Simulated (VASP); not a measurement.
# BaH4 (I4/mmm) in VASP: single point with PBEsol

Aim: the single point of BaH4 with PBEsol.

Program: VASP 6.6.1. These are calculated values, not measurements. Logs are shortened: lines on timing, memory, paths and dates and some standing lists are left out, and cuts for length are marked.

## 1. The cell of the first run

The structure is tetragonal, space group I4/mmm (No. 139). The conventional cell has a = 3.613 Å, b = 3.613 Å, c = 6.262 Å, α = 90.00°, β = 90.00°, γ = 90.00°. Ba (site symmetry 4/mmm) has 18 H at 2.30 to 2.69 Å within 3.0 Å. H (site symmetry -4m2) has 8 H at 1.95 to 2.55 Å and 4 Ba at 2.39 Å within 2.6 Å. H (site symmetry 4mm) has 5 H at 1.66 to 1.95 Å within 2.2 Å.

## 2. Single point, PBEsol

The input, INCAR:

```
SYSTEM = BaH4
  ALGO = Normal
  EDIFF = 1E-6
  ENCUT = 500
  GGA = PS
  GGA_COMPAT = .False.
  ISIF = 2
  ISMEAR = 0
  LASPH = .True.
  LCHARG = .False.
  LREAL = .False.
  LWAVE = .False.
  NBANDS = 15
  NELM = 120
  PREC = Accurate
  SIGMA = 0.03
```

The input, KPOINTS:

```
k-points
0
Gamma
  10 10 10
  0 0 0
```

The input, POSCAR:

```
BaH4
1.0
   -1.8065179554      1.8065179554      3.1309177180
    1.8065179554     -1.8065179554      3.1309177180
    1.8065179554      1.8065179554     -3.1309177180
Ba H
1 4
Direct
    0.0000000000      0.0000000000      0.0000000000
    0.7500000000      0.2500000000      0.5000000000
    0.2500000000      0.7500000000      0.5000000000
    0.3674895237      0.3674895237      0.0000000000
    0.6325104763      0.6325104763      0.0000000000
```

Potentials or basis: VASP PAW PBE potentials, release 64 (Ba_sv, H).

Started as:

```sh
cat potpaw_PBE.64/Ba_sv/POTCAR potpaw_PBE.64/H/POTCAR > POTCAR
mpirun -np 1 vasp_std > vasp.out
```

OUTCAR:

```text
SYSTEM = BaH4
   EDIFF = 1E-6
   ENCUT = 500
   GGA = PS
   ISIF = 2
   ISMEAR = 0
   LASPH = .True.
   LREAL = .False.
   NELM = 120
   PREC = Accurate

 ion  position               nearest neighbor table
   1  0.000  0.000  0.000-   4 2.30   5 2.30   2 2.39   3 2.39   2 2.39   3 2.39   2 2.39   3 2.39
                             2 2.39   3 2.39   5 2.69   5 2.69   5 2.69   4 2.69   5 2.69   4 2.69
   2  0.750  0.250  0.500-   1 2.39   1 2.39   1 2.39   1 2.39
   3  0.250  0.750  0.500-   1 2.39   1 2.39   1 2.39   1 2.39
   4  0.367  0.367  0.000-   1 2.30   1 2.69   1 2.69   1 2.69   1 2.69
   5  0.633  0.633  0.000-   1 2.30   1 2.69   1 2.69   1 2.69   1 2.69

  LATTYP: Found a body centered tetragonal cell.
 ALAT       =     3.6130359108
 C/A-ratio  =     1.7331229444

  Lattice vectors:

 A1 = (  -1.8065179554,   1.8065179554,   3.1309177180)
 A2 = (   1.8065179554,  -1.8065179554,   3.1309177180)
 A3 = (   1.8065179554,   1.8065179554,  -3.1309177180)

Analysis of symmetry for initial positions (statically):
=====================================================================
 Subroutine PRICEL returns:
 Original cell was already a primitive cell.

 Routine SETGRP: Setting up the symmetry group for a
 body centered tetragonal supercell.

 Subroutine GETGRP returns: Found 16 space group operations
 (whereof 16 operations were pure point group operations)
 out of a pool of 16 trial point group operations.

The static configuration has the point symmetry D_4h.

Analysis of symmetry for dynamics (positions and initial velocities):
=====================================================================
 Subroutine PRICEL returns:
 Original cell was already a primitive cell.

 Routine SETGRP: Setting up the symmetry group for a
 body centered tetragonal supercell.

 Subroutine GETGRP returns: Found 16 space group operations
 (whereof 16 operations were pure point group operations)
 out of a pool of 16 trial point group operations.

The dynamic configuration has the point symmetry D_4h.

 Subroutine INISYM returns: Found 16 space group operations
 (whereof 16 operations are pure point group operations),
 and found     1 'primitive' translations

----------------------------------------------------------------------------------------

                                     Primitive cell

  volume of cell :      40.8711

  direct lattice vectors                    reciprocal lattice vectors
    -1.806517955  1.806517955  3.130917718     0.000000000  0.276775550  0.159697586
     1.806517955 -1.806517955  3.130917718     0.276775550  0.000000000  0.159697586
     1.806517955  1.806517955 -3.130917718     0.276775550  0.276775550  0.000000000

  length of vectors
     4.040997402  4.040997402  4.040997402     0.319543461  0.319543461  0.391419736

  position of ions in fractional coordinates (direct lattice)
     0.000000000  0.000000000  0.000000000
     0.750000000  0.250000000  0.500000000
     0.250000000  0.750000000  0.500000000
     0.367489524  0.367489524  0.000000000
     0.632510476  0.632510476  0.000000000

  ion indices of the primitive-cell ions
   primitive index   ion index
                 1           1
                 2           2
                 3           3
                 4           4
                 5           5

----------------------------------------------------------------------------------------

 KPOINTS: k-points

Automatic generation of k-mesh.
 Grid dimensions read from file:
 generate k-points for:   10   10   10

 Generating k-lattice:

  Cartesian coordinates                     Fractional coordinates (reciprocal lattice)
     0.000000000  0.027677555  0.015969759     0.100000000  0.000000000 -0.000000000
     0.027677555  0.000000000  0.015969759     0.000000000  0.100000000 -0.000000000
     0.027677555  0.027677555  0.000000000     0.000000000  0.000000000  0.100000000

  Length of vectors
     0.031954346  0.031954346  0.039141974

  Shift w.r.t. Gamma in fractional coordinates (k-lattice)
     0.000000000  0.000000000  0.000000000

 Subroutine IBZKPT returns following result:
 ===========================================

 Found    102 irreducible k-points:

 Following reciprocal coordinates:
            Coordinates               Weight
  0.000000  0.000000  0.000000      1.000000
  0.100000  0.000000 -0.000000      8.000000
  0.200000  0.000000 -0.000000      8.000000
  0.300000  0.000000  0.000000      8.000000
  0.400000  0.000000 -0.000000      8.000000
  0.500000  0.000000 -0.000000      4.000000
[... 16 lines left out ...]
  0.300000  0.300000 -0.000000      8.000000
  0.400000  0.300000 -0.000000     16.000000
 [... further k-points ...]
   k-points           NKPTS =    102   k-points in BZ     NKDIM =    102   number of bands    NBANDS=     15
   number of dos      NEDOS =    301   number of ions     NIONS =      5
   total plane-waves  NPLWV =  27000
   dimension x,y,z NGX =    30 NGY =   30 NGZ =   30
   dimension x,y,z NGXF=    60 NGYF=   60 NGZF=   60
   ions per type =               1   4
   NGX,Y,Z   is equivalent  to a cutoff of  12.34, 12.34, 12.34 a.u.
   NGXF,Y,Z  is equivalent  to a cutoff of  24.68, 24.68, 24.68 a.u.
 SYSTEM =  BaH4
   PREC   = accura    normal or accurate (medium, high low for compatibility)
   ISTART =      0    job   : 0-new  1-cont  2-samecut
   ICHARG =      2    charge: 1-file 2-atom 10-const
   ISPIN  =      1    spin polarized calculation?
   LNONCOLLINEAR =      F non collinear calculations
   LSORBIT =      F    spin-orbit coupling
   LASPH  =      T    aspherical Exc in radial PAW
   ENCUT  =  500.0 eV  36.75 Ry    6.06 a.u.   7.37  7.37  7.37*2*pi/ulx,y,z
   NELM   =    120;   NELMIN=  2; NELMDL= -5     # of ELM steps
   EDIFF  = 0.1E-05   stopping-criterion for ELM
   LREAL  =      F    real-space projection
   EDIFFG = 0.1E-04   stopping-criterion for IOM
   NSW    =      0    number of steps for IOM
   IBRION =     -1    ionic relax: 0-MD 1-quasi-New 2-CG
   NFREE  =      0    steps in history (QN), initial steepest desc. (CG)
   ISIF   =      2    stress and relaxation
   ISYM   =      2    0-nonsym 1-usesym 2-fastsym
   POTIM  = 0.5000    time-step for ionic-motion
   TEBEG  =    0.0;   TEEND  =   0.0 temperature during run
   PSTRESS=    0.0 pullay stress
   NELECT =      14.0000    total number of electrons
   NUPDOWN=      -1.0000    fix difference up-down
   EMIN   =  10.00;   EMAX   =-10.00  energy-range for DOS
   EFERMI =   0.00;   METHOD = LEGACY
   ISMEAR =     0;   SIGMA  =   0.03  broadening in eV -4-tet -1-fermi 0-gaus
   EFERMI_NEDOS =   21; number of points for ismear=-14 and -15
   IALGO  =     38    algorithm
   IMIX   =      4    mixing-type and parameters
     AMIX     =   0.40;   BMIX     =  1.00
     AMIX_MAG =   1.60;   BMIX_MAG =  1.00
  volume/ion in A,a.u.               =       8.17        55.16
  Fermi-wavevector in a.u.,A,eV,Ry     =   1.145457  2.164600 17.851818  1.312072
  Thomas-Fermi vector in A             =   2.282145
   LORBIT       =      0    0 simple, 1 ext, 2 COOP (PROOUT), +10 PAW based schemes
   GGA     = PS    functional components
   LHFCALC =     F    Hartree Fock is set to
   AEXX    =    0.0000 exact exchange contribution
   IVDW    =     0    specifies the selected vdW correction
   LEPSILON=     F    determine dielectric tensor
   LRPA    =     F    only Hartree local field effects (RPA)
 non-spin polarized calculation
 Gauss-broadening in eV      SIGMA  =   0.03
  energy-cutoff  :      500.00
  volume of cell :       40.87
 maximum number of plane-waves:      1064
 NGX is ok and might be reduce to    30

 number of electron      13.9999999 magnetization

 Free energy of the ion-electron system (eV)
  ---------------------------------------------------
  ext. energy  EPLUGINS =         0.00000000
  ---------------------------------------------------
  free energy    TOTEN  =       -13.89826935 eV

  energy without entropy =      -13.89811657  energy(sigma->0) =      -13.89819296

 E-fermi :   2.4644     XC(G=0): -10.6730

 val. band max:        2.3991054698   @ k =  -0.2000   0.2000   0.0000
 cond. band min:       2.4737016592   @ k =   0.2000   0.2000   0.2000
 fundamental gap:      0.0745961893
 Fermi energy:         2.4643711243

 k-point     1 :       0.0000    0.0000    0.0000
  band No.  band energies     occupation
      1     -23.4816      2.00000
      2      -8.1297      2.00000
      3      -7.7542      2.00000
      4      -7.7542      2.00000
      5      -4.6639      2.00000
      6       2.2772      2.00000
      7       3.0771      0.00000
      8       4.3460      0.00000
      9       5.1597      0.00000
     10       6.1301      0.00000
     11       6.1301      0.00000
     12       7.5364      0.00000
     13      10.6361      0.00000
     14      13.7091      0.00000
     15      13.7091      0.00000

 k-point     2 :       0.1000    0.0000   -0.0000
  band No.  band energies     occupation
      1     -23.4482      2.00000
      2      -8.3730      2.00000
      3      -8.0021      2.00000
      4      -7.7548      2.00000
      5      -4.1690      2.00000
      6       1.6805      2.00000
      7       2.5384      0.00048
      8       4.7817      0.00000
      9       5.5014      0.00000
     10       6.2890      0.00000
     11       7.0283      0.00000
     12       7.5856      0.00000
     13       9.8869      0.00000
     14      14.4190      0.00000
     15      14.8445      0.00000

 k-point     3 :       0.2000    0.0000   -0.0000
  band No.  band energies     occupation
      1     -23.3589      2.00000
      2      -9.1560      2.00000
      3      -8.1866      2.00000
      4      -7.7559      2.00000
      5      -3.2228      2.00000
      6       0.6339      2.00000
      7       2.1186      2.00000
      8       4.6919      0.00000
      9       6.4662      0.00000
     10       6.6569      0.00000
     11       7.6492      0.00000
     12       8.9139      0.00000
     13       9.6810      0.00000
     14      15.6177      0.00000
     15      17.0488      0.00000

 k-point     4 :       0.3000    0.0000    0.0000
  band No.  band energies     occupation
      1     -23.2445      2.00000
      2      -9.9302      2.00000
      3      -8.3404      2.00000
      4      -7.7565      2.00000
      5      -2.5087      2.00000
      6       0.0387      2.00000
      7       2.0656      2.00000
      8       3.9762      0.00000
      9       6.7293      0.00000
     10       7.6678      0.00000
     11       8.8331      0.00000
     12       9.0379      0.00000
     13      12.3108      0.00000
     14      14.6386      0.00000
     15      16.9539      0.00000
[... 307 lines left out ...]
 k-point    22 :      -0.2000    0.2000    0.0000
  band No.  band energies     occupation
      1     -23.2915      2.00000
      2      -9.0670      2.00000
      3      -8.3190      2.00000
      4      -8.2517      2.00000
      5      -2.8651      2.00000
      6       0.2910      2.00000
      7       2.3991      1.99791
      8       3.0848      0.00000
      9       6.7627      0.00000
     10       7.1858      0.00000
     11       9.0210      0.00000
     12       9.6402      0.00000
     13       9.8520      0.00000
     14      15.1173      0.00000
     15      16.4904      0.00000

 k-point    23 :       0.3000    0.3000   -0.0000
  band No.  band energies     occupation
      1     -23.0390      2.00000
      2      -9.9088      2.00000
      3      -9.2661      2.00000
      4      -8.5076      2.00000
      5      -1.3629      2.00000
      6      -0.7701      2.00000
      7       1.0832      2.00000
      8       3.6496      0.00000
      9       8.4564      0.00000
     10       8.5824      0.00000
     11      11.9186      0.00000
     12      12.6084      0.00000
     13      13.3958      0.00000
     14      13.6016      0.00000
     15      15.3689      0.00000

 k-point    24 :       0.4000    0.3000   -0.0000
  band No.  band energies     occupation
      1     -22.9875      2.00000
      2      -9.9401      2.00000
      3      -9.3216      2.00000
      4      -8.6324      2.00000
      5      -1.8997      2.00000
      6      -0.7012      2.00000
      7       1.5223      2.00000
      8       3.1626      0.00000
      9       8.5471      0.00000
     10       9.6496      0.00000
     11      12.0132      0.00000
     12      12.2279      0.00000
     13      13.6352      0.00000
     14      13.9354      0.00000
     15      16.5272      0.00000

 [... further k-points ...]
[... 5 lines left out ...]
  --------------------------------------------------------------------------------------
  -------------------------------------------------------------------------------------
  Total        4.0210771      4.0210771      8.0730918      0.0000000     -0.0000000      0.0000000
  in kB      157.6292353    157.6292353    316.4712511      0.0000000     -0.0000000      0.0000000
  external PRESSURE =     210.5765739 kB  Pullay stress =       0.0000000 kB

 VOLUME and BASIS-vectors are now :
 -----------------------------------------------------------------------------
  energy-cutoff  :      500.00
  volume of cell :       40.87
      direct lattice vectors                 reciprocal lattice vectors
    -1.806517955  1.806517955  3.130917718     0.000000000  0.276775550  0.159697586
     1.806517955 -1.806517955  3.130917718     0.276775550  0.000000000  0.159697586
     1.806517955  1.806517955 -3.130917718     0.276775550  0.276775550  0.000000000

 POSITION                                       TOTAL-FORCE (eV/Angst)
 -----------------------------------------------------------------------------------
      0.00000      0.00000      0.00000         0.000000      0.000000      0.000000
      0.00000      1.80652      1.56546         0.000000      0.000000      0.000000
      1.80652      0.00000      1.56546         0.000000      0.000000      0.000000
      0.00000      0.00000      2.30116        -0.000000     -0.000000      1.402796
      0.00000      0.00000      3.96068         0.000000      0.000000     -1.402796
 -----------------------------------------------------------------------------------
    total drift:                                0.000000      0.000000      0.000000

  FREE ENERGIE OF THE ION-ELECTRON SYSTEM (eV)
  ---------------------------------------------------
  free  energy   TOTEN  =       -13.8982693464 eV

  energy  without entropy=      -13.8981165705  energy(sigma->0) =      -13.89819296
```

It took 87 s on 1 thread of Intel Xeon 8481C, shared host; peak memory 0.21 GiB.

What came out:

| Property | Result |
| --- | --- |
| Free energy | -13.8983 eV |
| Pressure | 21.1 GPa |
| Largest force | 1.403 eV/Å |
| Band gap on the k mesh | zero (bands 7 and 8 overlap by 1.97 eV) |

Forces on the atoms (eV/Å):
```
Ba   0.000  0.000  0.000
H    0.000  0.000  0.000
H    0.000  0.000  0.000
H    0.000  0.000  1.403
H    0.000  0.000 -1.403
```

Caveat: the stress differs along the axes, from 16 to 32 GPa; the PAW data sets were made with another functional, which shifts forces and pressure a little; spin-orbit coupling is left out, which moves the levels of the heavy elements.

The gap in the log of VASP goes by the Fermi energy; the results here count the filled bands.